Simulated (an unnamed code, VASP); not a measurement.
# KBr in VASP and in the unnamed code

```xyz
2
Lattice="0.0000 3.3748 3.2925 3.3748 0.0000 3.2925 3.3748 3.3748 0.0000" Properties=species:S:1:pos:R:3 pbc="T T T"
K     0.0000    0.0000    0.0000
Br    3.3748    3.3748    3.2925
```

Change from the starting cell: strain +0.0250 x Voigt [1, 1, 0, 0, 0, 0], atoms carried along.

Alike in both runs: task single point; functional r2SCAN; k mesh 6 × 6 × 6; occupations gaussian, width 0.05 eV; no spin polarisation.

|  | VASP | unnamed code |
| --- | --- | --- |
| version | VASP 6.6.1 | unnamed code |
| potentials or method | VASP PAW PBE potentials, release 64 (K_sv, Br) | scalar-relativistic, plane waves, PAW |
| plane-wave cutoff (eV) | 520 | 500 |
| valence electrons in the cell | 16 | 16 |

|  | VASP | unnamed code | unnamed code less VASP |
| --- | --- | --- | --- |
| gap on the k mesh at the Fermi level (eV) | 4.95 | 4.95 | -0.002 |
| least direct gap on the mesh (eV) | 4.95 | 4.95 | -0.002 |
| pressure (GPa) | -0.5 | -0.5 | +0.01 |
| traceless stress, the component that is largest in VASP (GPa) | 0.48 | 0.48 | -0.005 |

VASP's potentials were made for PBE, not for r2SCAN.

Run times:

|  | VASP | unnamed code |
| --- | --- | --- |
| wall time | not given | 5.2 s |
| run on | 1 core | 1 thread |
| processor | AMD EPYC 9R45 (Zen 5) | Arm Neoverse V1 |
| launch command | `mpirun -np 1 vasp_std > vasp.out` | `dft run input.yaml --threads 1 --pin off --max-ram 2560MiB --backend cpu --events-out ev --progress --plain --runs-dir out` |

Each run was timed once on a host shared with other jobs, which can slow it. A time includes anything else that the run computed. The unnamed code was a development build. These times show the scale of the cost.
